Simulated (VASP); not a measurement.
A run of VASP 6.6.1 is set up as follows.

Contents of INCAR:

```
SYSTEM = Hf
ALGO = Normal
EDIFF = 1E-6
ENCUT = 500
GGA = PE
GGA_COMPAT = .False.
ISIF = 2
ISMEAR = 0
LASPH = .True.
LCHARG = .False.
LREAL = .False.
LWAVE = .False.
NBANDS = 17
NELM = 120
PREC = Accurate
SIGMA = 0.1
```

Contents of KPOINTS:

```
k-points
0
Gamma
  15 15 8
  0 0 0
```

The input POSCAR:

```
Hf
1.0
    3.2050008922      0.0000000000      0.0000000000
   -1.6025004461      2.7756121918      0.0000000000
    0.0000000000      0.0000000000      5.0665808643
Hf
2
Direct
    0.3333333333      0.6666666667      0.2500000000
    0.6666666667      0.3333333333      0.7500000000
```

Potentials or basis: VASP PAW PBE potentials, release 64 (Hf_pv).

The run is started by

```sh
$ cat potpaw_PBE.64/Hf_pv/POTCAR > POTCAR
$ mpirun -np 1 vasp_std > vasp.out
```

(1) Predict the band gap on the k mesh.

(2) Predict the pressure.

Answers

(1) zero (bands 10 and 11 overlap by 1.61 eV).

(2) -0.4 GPa.

Caveat: spin-orbit coupling is left out, which moves the levels of the heavy elements.

Run time: the PBE single point behind this (2 atoms in its input) needed 1.7 min on one MPI rank of Intel Xeon 8481C. The host was shared with other jobs.
